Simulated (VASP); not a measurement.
# Li4ScIn2 in VASP: a series of runs

Li4ScIn2 is run at these levels: PBEsol; tasks: single point.

All numbers are computed with VASP 6.6.1; they aren't measurements. Logs are shortened: lines on timing, memory, paths and dates and some standing lists are left out, and cuts for length are marked.

## 1. The cell of the first run

It takes space group R3m (No. 160, trigonal). The conventional cell has a = 4.786 Å, b = 4.786 Å, c = 20.265 Å, α = 90.00°, β = 90.00°, γ = 120.00°. Within 3.8 Å of In (site symmetry 3m) lie 10 Li at 2.85 to 3.44 Å and 1 In at 2.88 Å and 3 Sc at 2.94 Å. Within 3.8 Å of In (site symmetry 3m) lie 1 Sc at 2.86 Å and 1 In at 2.88 Å and 12 Li at 2.89 to 3.37 Å. Within 3.8 Å of Sc (site symmetry 3m) lie 4 In at 2.86 to 2.94 Å and 10 Li at 2.95 to 3.39 Å. Within 3.5 Å of Li (site symmetry 3m) lie 5 Li at 2.68 to 2.99 Å and 3 Sc at 2.95 Å and 6 In at 3.31 to 3.44 Å. Within 3.8 Å of Li (site symmetry 3m) lie 6 In at 2.92 to 3.37 Å and 5 Li at 2.96 to 2.99 Å and 3 Sc at 3.39 Å. Within 3.5 Å of Li (site symmetry 3m) lie 7 Li at 2.68 to 3.34 Å and 6 In at 2.89 to 3.43 Å and 1 Sc at 3.05 Å. Li (site symmetry 3m) has 4 In at 2.85 to 2.95 Å and 7 Li at 2.88 to 3.34 Å and 3 Sc at 3.32 Å within 3.8 Å.

## 2. Single point, PBEsol

INCAR reads:

```
SYSTEM = Li4ScIn2
ALGO = Normal
EDIFF = 1E-6
ENCUT = 520
GGA = PS
ISIF = 2
ISMEAR = -1
LASPH = .TRUE.
LCHARG = .FALSE.
LREAL = .FALSE.
LWAVE = .FALSE.
NBANDS = 34
NELM = 80
PREC = Accurate
SIGMA = 0.0657
```

KPOINTS reads:

```
k-points
0
G
  5 5 5
  0 0 0
```

POSCAR reads:

```
Li4ScIn2
1.0
    4.7856914528      0.0000000000      0.0000000000
   -2.3928457264      4.1445303728     -0.0000001040
   -2.3928457264      1.3815102938      6.7551597537
In Sc Li
2 1 4
Direct
    0.4100135996      0.5899864004      0.2300407987
    0.2678176974      0.7321823026      0.8034530921
    0.1266357679      0.8733642321      0.3799073037
    0.8441919161      0.1558080839      0.5325757484
    0.6965446031      0.3034553969      0.0896338092
    0.9762013168      0.0237986832      0.9286039504
    0.5506950992      0.4493049008      0.6520852975
```

Potentials or basis: VASP PAW PBE potentials, release 64 (In_d, Sc_sv, Li_sv).

Command:

```sh
cat potpaw_PBE.64/In_d/POTCAR potpaw_PBE.64/Sc_sv/POTCAR potpaw_PBE.64/Li_sv/POTCAR > POTCAR
mpirun -np 1 vasp_std > vasp.out
```

OUTCAR:

```text
SYSTEM = Li4ScIn2
   EDIFF = 1E-6
   ENCUT = 520
   GGA = PS
   ISIF = 2
   ISMEAR = -1
   LASPH = .TRUE.
   LREAL = .FALSE.
   NELM = 80
   PREC = Accurate

 ion  position               nearest neighbor table
   1  0.410  0.590  0.230-   7 2.85   2 2.88   5 2.92   5 2.92   5 2.92   3 2.94   3 2.94   3 2.94

   2  0.268  0.732  0.803-   3 2.86   1 2.88   6 2.89   6 2.89   6 2.89   7 2.95   7 2.95   7 2.95
                             4 3.31   4 3.31   4 3.31
   3  0.127  0.873  0.380-   2 2.86   1 2.94   1 2.94   1 2.94   4 2.95   4 2.95   4 2.95
   4  0.844  0.156  0.533-   3 2.95   3 2.95   3 2.95   2 3.31   2 3.31   2 3.31
   5  0.697  0.303  0.090-   1 2.92   1 2.92   1 2.92
   6  0.976  0.024  0.929-   2 2.89   2 2.89   2 2.89
   7  0.551  0.449  0.652-   1 2.85   2 2.95   2 2.95   2 2.95

  LATTYP: Found a trigonal (rhomboedric) cell.
 ALAT       =     7.2983878124
 COS(alpha) =     0.7850163060

  Lattice vectors:

 A1 = (  -0.0000000000,  -2.7630200790,   6.7551598577)
 A2 = (   2.3928457264,   1.3815102938,   6.7551597537)
 A3 = (  -2.3928457264,   1.3815102938,   6.7551597537)

Analysis of symmetry for initial positions (statically):
=====================================================================
 Subroutine PRICEL returns:
 Original cell was already a primitive cell.

 Routine SETGRP: Setting up the symmetry group for a
 trigonal (rhombohedral) supercell.

 Subroutine GETGRP returns: Found  6 space group operations
 (whereof  6 operations were pure point group operations)
 out of a pool of 12 trial point group operations.

The static configuration has the point symmetry C_3v.

Analysis of symmetry for dynamics (positions and initial velocities):
=====================================================================
 Subroutine PRICEL returns:
 Original cell was already a primitive cell.

 Routine SETGRP: Setting up the symmetry group for a
 trigonal (rhombohedral) supercell.

 Subroutine GETGRP returns: Found  6 space group operations
 (whereof  6 operations were pure point group operations)
 out of a pool of 12 trial point group operations.

The dynamic configuration has the point symmetry C_3v.

 Subroutine INISYM returns: Found  6 space group operations
 (whereof  6 operations are pure point group operations),
 and found     1 'primitive' translations

----------------------------------------------------------------------------------------

                                     Primitive cell

  volume of cell :     133.9848

  direct lattice vectors                    reciprocal lattice vectors
     4.785691453  0.000000000  0.000000000     0.208956221  0.120640932  0.049344993
    -2.392845726  4.144530373 -0.000000104     0.000000000  0.241281859 -0.049345002
    -2.392845726  1.381510294  6.755159754     0.000000000  0.000000004  0.148034988

  length of vectors
     4.785691453  4.785691453  7.298387812     0.246275993  0.246275993  0.148034988

  position of ions in fractional coordinates (direct lattice)
     0.410013600  0.589986400  0.230040799
     0.267817697  0.732182303  0.803453092
     0.126635768  0.873364232  0.379907304
     0.844191916  0.155808084  0.532575748
     0.696544603  0.303455397  0.089633809
     0.976201317  0.023798683  0.928603950
     0.550695099  0.449304901  0.652085298

  ion indices of the primitive-cell ions
   primitive index   ion index
                 1           1
                 2           2
                 3           3
                 4           4
                 5           5
                 6           6
                 7           7

----------------------------------------------------------------------------------------

 KPOINTS: k-points

Automatic generation of k-mesh.
 Grid dimensions read from file:
 generate k-points for:    5    5    5

 Generating k-lattice:

  Cartesian coordinates                     Fractional coordinates (reciprocal lattice)
     0.041791244  0.024128186  0.009868999     0.200000000 -0.000000000  0.000000000
     0.000000000  0.048256372 -0.009869000     0.000000000  0.200000000  0.000000000
     0.000000000  0.000000001  0.029606998     0.000000000  0.000000000  0.200000000

  Length of vectors
     0.049255199  0.049255199  0.029606998

  Shift w.r.t. Gamma in fractional coordinates (k-lattice)
     0.000000000  0.000000000  0.000000000

 Subroutine IBZKPT returns following result:
 ===========================================

 Found     19 irreducible k-points:

 Following reciprocal coordinates:
            Coordinates               Weight
  0.000000  0.000000  0.000000      1.000000
  0.200000  0.000000  0.000000      6.000000
  0.400000 -0.000000  0.000000      6.000000
  0.200000  0.200000  0.000000      6.000000
  0.400000  0.200000  0.000000     12.000000
 -0.400000  0.200000 -0.000000     12.000000
[... 11 lines left out ...]
  0.000000  0.000000  0.400000      2.000000
  0.200000  0.000000  0.400000      6.000000
   k-points           NKPTS =     19   k-points in BZ     NKDIM =     19   number of bands    NBANDS=     34
   number of dos      NEDOS =    301   number of ions     NIONS =      7
   total plane-waves  NPLWV =  69984
   dimension x,y,z NGX =    36 NGY =   36 NGZ =   54
   dimension x,y,z NGXF=    72 NGYF=   72 NGZF=  108
   ions per type =               2   1   4
   NGX,Y,Z   is equivalent  to a cutoff of  12.51, 12.51, 12.30 a.u.
   NGXF,Y,Z  is equivalent  to a cutoff of  25.01, 25.01, 24.60 a.u.
 SYSTEM =  Li4ScIn2
   PREC   = accura    normal or accurate (medium, high low for compatibility)
   ISTART =      0    job   : 0-new  1-cont  2-samecut
   ICHARG =      2    charge: 1-file 2-atom 10-const
   ISPIN  =      1    spin polarized calculation?
   LNONCOLLINEAR =      F non collinear calculations
   LSORBIT =      F    spin-orbit coupling
   LASPH  =      T    aspherical Exc in radial PAW
   ENCUT  =  520.0 eV  38.22 Ry    6.18 a.u.   8.90  8.90 13.57*2*pi/ulx,y,z
   NELM   =     80;   NELMIN=  2; NELMDL= -5     # of ELM steps
   EDIFF  = 0.1E-05   stopping-criterion for ELM
   LREAL  =      F    real-space projection
   EDIFFG = 0.1E-04   stopping-criterion for IOM
   NSW    =      0    number of steps for IOM
   IBRION =     -1    ionic relax: 0-MD 1-quasi-New 2-CG
   NFREE  =      0    steps in history (QN), initial steepest desc. (CG)
   ISIF   =      2    stress and relaxation
   ISYM   =      2    0-nonsym 1-usesym 2-fastsym
   POTIM  = 0.5000    time-step for ionic-motion
   TEBEG  =    0.0;   TEEND  =   0.0 temperature during run
   PSTRESS=    0.0 pullay stress
   NELECT =      49.0000    total number of electrons
   NUPDOWN=      -1.0000    fix difference up-down
   EMIN   =  10.00;   EMAX   =-10.00  energy-range for DOS
   EFERMI =   0.00;   METHOD = LEGACY
   ISMEAR =    -1;   SIGMA  =   0.07  broadening in eV -4-tet -1-fermi 0-gaus
   EFERMI_NEDOS =   21; number of points for ismear=-14 and -15
   IALGO  =     38    algorithm
   IMIX   =      4    mixing-type and parameters
     AMIX     =   0.40;   BMIX     =  1.00
     AMIX_MAG =   1.60;   BMIX_MAG =  1.00
  volume/ion in A,a.u.               =      19.14       129.17
  Fermi-wavevector in a.u.,A,eV,Ry     =   1.170725  2.212350 18.648112  1.370598
  Thomas-Fermi vector in A             =   2.307179
   LORBIT       =      0    0 simple, 1 ext, 2 COOP (PROOUT), +10 PAW based schemes
   GGA     = PS    functional components
   LHFCALC =     F    Hartree Fock is set to
   AEXX    =    0.0000 exact exchange contribution
   IVDW    =     0    specifies the selected vdW correction
   LEPSILON=     F    determine dielectric tensor
   LRPA    =     F    only Hartree local field effects (RPA)
 non-spin polarized calculation
  energy-cutoff  :      520.00
  volume of cell :      133.98
 maximum number of plane-waves:      3625
   NGX = 17   NGY = 17   NGZ = 27

 number of electron      48.9999989 magnetization

 Free energy of the ion-electron system (eV)
  ---------------------------------------------------
  ext. energy  EPLUGINS =         0.00000000
  ---------------------------------------------------
  free energy    TOTEN  =       -22.25557652 eV

  energy without entropy =      -22.21760317  energy(sigma->0) =      -22.23658984

 E-fermi :   4.1958     XC(G=0):  -9.2226

 val. band max:        4.1668959104   @ k =   0.2000  -0.0000   0.2000
 cond. band min:       4.2185583950   @ k =   0.4000   0.0000   0.2000
 fundamental gap:      0.0516624847
 Fermi energy:         4.1957781478

 k-point     1 :       0.0000    0.0000    0.0000
  band No.  band energies     occupation
      1     -45.5117      2.00000
      2     -41.5327      2.00000
      3     -41.4138      2.00000
      4     -41.2621      2.00000
      5     -41.1014      2.00000
      6     -24.2870      2.00000
[... 26 lines left out ...]
     33       7.3552      0.00000
     34       8.1559      0.00000

 k-point     2 :       0.2000    0.0000    0.0000
  band No.  band energies     occupation
      1     -45.5117      2.00000
      2     -41.5326      2.00000
      3     -41.4137      2.00000
      4     -41.2621      2.00000
      5     -41.1015      2.00000
      6     -24.2868      2.00000
[... 26 lines left out ...]
     33       8.5909      0.00000
     34       9.2406      0.00000

 k-point     3 :       0.4000   -0.0000    0.0000
  band No.  band energies     occupation
      1     -45.5115      2.00000
      2     -41.5325      2.00000
      3     -41.4136      2.00000
      4     -41.2622      2.00000
      5     -41.1017      2.00000
      6     -24.2865      2.00000
[... 26 lines left out ...]
     33       9.1038      0.00000
     34      10.4302      0.00000
[... 519 lines left out ...]
 k-point    18 :       0.0000    0.0000    0.4000
  band No.  band energies     occupation
      1     -45.5117      2.00000
      2     -41.5326      2.00000
      3     -41.4137      2.00000
      4     -41.2620      2.00000
      5     -41.1014      2.00000
      6     -24.2870      2.00000
[... 26 lines left out ...]
     33       8.5945      0.00000
     34       8.5957      0.00000

 k-point    19 :       0.2000    0.0000    0.4000
  band No.  band energies     occupation
      1     -45.5117      2.00000
      2     -41.5326      2.00000
      3     -41.4137      2.00000
      4     -41.2621      2.00000
      5     -41.1015      2.00000
      6     -24.2868      2.00000
[... 26 lines left out ...]
     33       8.5523      0.00000
     34       8.6765      0.00000

------------------------ aborting loop because EDIFF is reached ----------------------------------------

  FORCE on cell =-STRESS in cart. coord.  units (eV):
  Direction    XX          YY          ZZ          XY          YZ          ZX
  --------------------------------------------------------------------------------------
  -------------------------------------------------------------------------------------
  Total       -0.0469257     -0.0469257     -0.0589320     -0.0000000     -0.0000000      0.0000000
  in kB       -0.5611329     -0.5611329     -0.7047030     -0.0000000     -0.0000000      0.0000000
  external PRESSURE =      -0.6089896 kB  Pullay stress =       0.0000000 kB

 VOLUME and BASIS-vectors are now :
 -----------------------------------------------------------------------------
  energy-cutoff  :      520.00
  volume of cell :      133.98
      direct lattice vectors                 reciprocal lattice vectors
     4.785691453  0.000000000  0.000000000     0.208956221  0.120640932  0.049344993
    -2.392845726  4.144530373 -0.000000104     0.000000000  0.241281859 -0.049345002
    -2.392845726  1.381510294  6.755159754     0.000000000  0.000000004  0.148034988

 POSITION                                       TOTAL-FORCE (eV/Angst)
 -----------------------------------------------------------------------------------
      0.00000      2.76302      1.55396        -0.000000      0.000000      0.001555
     -2.39285      4.14453      5.42745        -0.000000      0.000000      0.001702
     -2.39285      4.14453      2.56633        -0.000000      0.000000      0.000775
      2.39285      1.38151      3.59763         0.000000     -0.000000     -0.001285
      2.39285      1.38151      0.60549         0.000000     -0.000000     -0.002977
      2.39285      1.38151      6.27287         0.000000      0.000000      0.000882
      0.00000      2.76302      4.40494         0.000000     -0.000000     -0.000653
 -----------------------------------------------------------------------------------
    total drift:                                0.000009     -0.000005      0.000588

  FREE ENERGIE OF THE ION-ELECTRON SYSTEM (eV)
  ---------------------------------------------------
  free  energy   TOTEN  =       -22.2555765175 eV

  energy  without entropy=      -22.2176031689  energy(sigma->0) =      -22.23658984
```

It took 2.2 min on 1 thread of Intel Xeon 8481C, shared host; peak memory 0.3 GiB.

Results:

```yaml
Free_energy: -22.2556 eV
Band_gap_on_the_k_mesh: zero (an odd number of electrons rules out a gap without spin polarisation)
```

Forces in eV/Å, atoms in the order of the input:
```
In   0.000  0.000  0.002
In   0.000  0.000  0.002
Sc   0.000  0.000  0.001
Li   0.000  0.000 -0.001
Li   0.000  0.000 -0.003
Li   0.000  0.000  0.001
Li   0.000  0.000 -0.001
```

Caveat: the cutoff is under 1.25 times the usual one of these potentials, so pressure, stress and relaxed cells hold a basis-set (Pulay) error; the PAW data sets were made with another functional, which shifts forces and pressure a little; spin-orbit coupling is left out, which moves the levels of the heavy elements.

## 3. Single point, PBEsol

INCAR reads:

```
SYSTEM = Li4ScIn2
PREC = Accurate
ENCUT = 520
EDIFF = 1E-6
ISMEAR = -1
SIGMA = 0.0657
LREAL = .FALSE.
LASPH = .TRUE.
NELM = 60
ALGO = Normal
ISIF = 2
LWAVE = .FALSE.
LCHARG = .FALSE.
GGA = PS
NBANDS = 34
```

KPOINTS reads:

```
regular mesh
0
G
  5 5 5
  0 0 0
```

POSCAR reads:

```
Li4ScIn2
1.0
    4.7856917339      0.0000000000      0.0000000000
   -2.3928458670      4.1445306163     -0.0000001040
   -2.3928458670      1.3815103750      6.7551542238
In Sc Li
2 1 4
Direct
    0.4100136423      0.5899863577      0.2300409270
    0.2678173227      0.7321826773      0.8034519682
    0.1266355560      0.8733644440      0.3799066681
    0.8441917137      0.1558082863      0.5325751412
    0.6965451389      0.3034548611      0.0896354168
    0.9762015299      0.0237984701      0.9286045896
    0.5506950964      0.4493049036      0.6520852891
```

Potentials or basis: VASP PAW PBE potentials, release 64 (In_d, Sc_sv, Li_sv).

Command:

```sh
cat potpaw_PBE.64/In_d/POTCAR potpaw_PBE.64/Sc_sv/POTCAR potpaw_PBE.64/Li_sv/POTCAR > POTCAR
mpirun -np 1 vasp_std > vasp.out
```

It used 89 s of CPU time on 1 thread of Intel Xeon 8481C, with other jobs on the host.

Results (log left out):

- Free energy: -22.2556 eV
- Band gap on the k mesh: zero (an odd number of electrons rules out a gap without spin polarisation)

Forces on the atoms (eV/Å):
```
In   0.000  0.000  0.002
In   0.000  0.000  0.002
Sc   0.000  0.000  0.001
Li   0.000  0.000 -0.001
Li   0.000  0.000 -0.003
Li   0.000  0.000  0.001
Li   0.000  0.000 -0.001
```

Levels at points of the mesh, in eV from the Fermi level:
| k point | band 20 | band 21 | band 22 | band 23 | band 24 | band 25 | band 26 | band 27 | band 28 | band 29 |
| --- | --- | --- | --- | --- | --- | --- | --- | --- | --- | --- |
| (0.00, 0.00, 0.00) | -4.83 | -2.86 | -0.57 | -0.57 | 0.58 | 0.58 | 0.79 | 2.15 | 2.15 | 3.10 |

Caveat: the cutoff is under 1.25 times the usual one of these potentials, so pressure, stress and relaxed cells hold a basis-set (Pulay) error; the PAW data sets were made with another functional, which shifts forces and pressure a little; spin-orbit coupling is left out, which moves the levels of the heavy elements.

(Continued in part 2 of 2.)

The gap in the log of VASP goes by the Fermi energy; the results here count the filled bands.